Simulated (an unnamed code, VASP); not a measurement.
## Au in VASP and in the unnamed code

Contents of INCAR:

```
SYSTEM = Au
PREC = Accurate
ENCUT = 520
EDIFF = 1E-7
ISMEAR = -1
SIGMA = 0.1
LREAL = .FALSE.
LASPH = .TRUE.
NELM = 100
ALGO = Normal
ISIF = 2
LWAVE = .FALSE.
LCHARG = .FALSE.
NBANDS = 18
```

KPOINTS

```
regular mesh
0
G
  13 13 13
  0 0 0
```

The input POSCAR:

```
Au
1.0
   -3.0889023162      3.5136173657      1.3907237213
    3.5136173657     -3.0889023162      1.3907237213
    2.0129140029      2.0129140029     -0.6128573301
Au
2
Direct
    0.0073149190      0.9926850810      0.0000000000
    0.7426850810      0.2573149190      0.5000000000
```

Input for the unnamed code:

```yaml
crystal:
  lattice:
    - [-3.0889023162, 3.5136173657, 1.3907237213]
    - [3.5136173657, -3.0889023162, 1.3907237213]
    - [2.0129140029, 2.0129140029, -0.6128573301]
  atoms:
    - { symbol: Au, position: [0.007314919, 0.992685081, 0.0] }
    - { symbol: Au, position: [0.742685081, 0.257314919, 0.5] }
hamiltonian:
  xc: lda
  pseudopotentials:
    kind: paw
    paw:
      Au: "pseudopotentials/Au.paw"
basis:
  ecutwfc: 420
  fft_grid_basis: typed
kpoints:
  mp_grid: { grid: [13, 13, 13], shift: [0, 0, 0] }
magnetization:
  spin_polarized: false
scf:
  occupations: { method: fermi_dirac, width: 0.1 }
  lower_state_search: "off"
output:
  stress: true
  write_density: true
  write_potential: true
  elf: true
  volumetric_format: npy
```

Alike in both runs: task single point; functional LDA; k mesh 13 × 13 × 13; occupations fermi-dirac, width 0.1 eV; no spin polarisation.

|  | VASP | unnamed code |
| --- | --- | --- |
| version | VASP 6.6.1 | unnamed code |
| potentials or method | VASP PAW LDA potentials, release 64 (Au), cutoff 520 eV | plane waves (420 eV) with PAW, scalar-relativistic |
| valence electrons in the cell | 22 | 38 |

```csv
,VASP,unnamed code,unnamed code less VASP
pressure (GPa),-14.4,-14.8,-0.35
"traceless stress, the component that is largest in VASP (GPa)",0.92,0.91,-0.014
```

LDA's correlation is that of Perdew and Zunger in VASP and of Perdew and Wang (1992) in the unnamed code. VASP's potentials hold 22 valence electrons a cell and the unnamed code's 38, so a difference there can come from the potentials and not from the codes.

Spin-orbit coupling is off throughout.
